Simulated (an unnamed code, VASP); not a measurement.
## AlAs: VASP beside the unnamed code

```
CELL_PARAMETERS angstrom
0.00000 2.84914 2.84914
2.84914 0.00000 2.84914
2.84914 2.84914 0.00000
ATOMIC_POSITIONS crystal
As 0.75000 0.75000 0.75000
Al 0.00000 0.00000 0.00000
```

Alike in both runs: task single point; functional BLYP; dispersion D4; k mesh 8 × 8 × 8; occupations fermi-dirac, width 0.05 eV; no spin polarisation.

|  | VASP | unnamed code |
| --- | --- | --- |
| version | VASP 6.6.1 | unnamed code |
| potentials or method | VASP PAW PBE potentials, release 64 (As, Al) | unnamed-code PAW |
| plane-wave cutoff (eV) | 500 | 420 |
| valence electrons in the cell | 8 | 18 |

The unnamed code gave:

| Quantity | Value |
| --- | --- |
| gap on the k mesh at the Fermi level (eV) | 1.73 |
| least direct gap on the mesh (eV) | 1.91 |
| pressure (GPa) | -1.4 |

Problem. Which values does VASP return?

Solution. gap on the k mesh at the Fermi level (eV): 1.72; least direct gap on the mesh (eV): 1.95; pressure (GPa): -1.0.

VASP's potentials were made for PBE, not for BLYP. VASP's potentials hold 8 valence electrons a cell and the unnamed code's 18, so a difference there can come from the potentials and not from the codes.

Time and hardware:

- unnamed code: 3.4 s of wall time on 2 threads of an Intel Xeon at 2.5 GHz (Skylake/Cascade Lake), started by `dft run input.yaml --threads 2 --pin off --max-ram 5120MiB --backend cpu --events-out ev --progress --plain --runs-dir out`.

Each time is that of a single run on a shared host, so it is rough. A run may also have computed things that aren't shown. The unnamed code was a development build. These times show the scale of the cost.
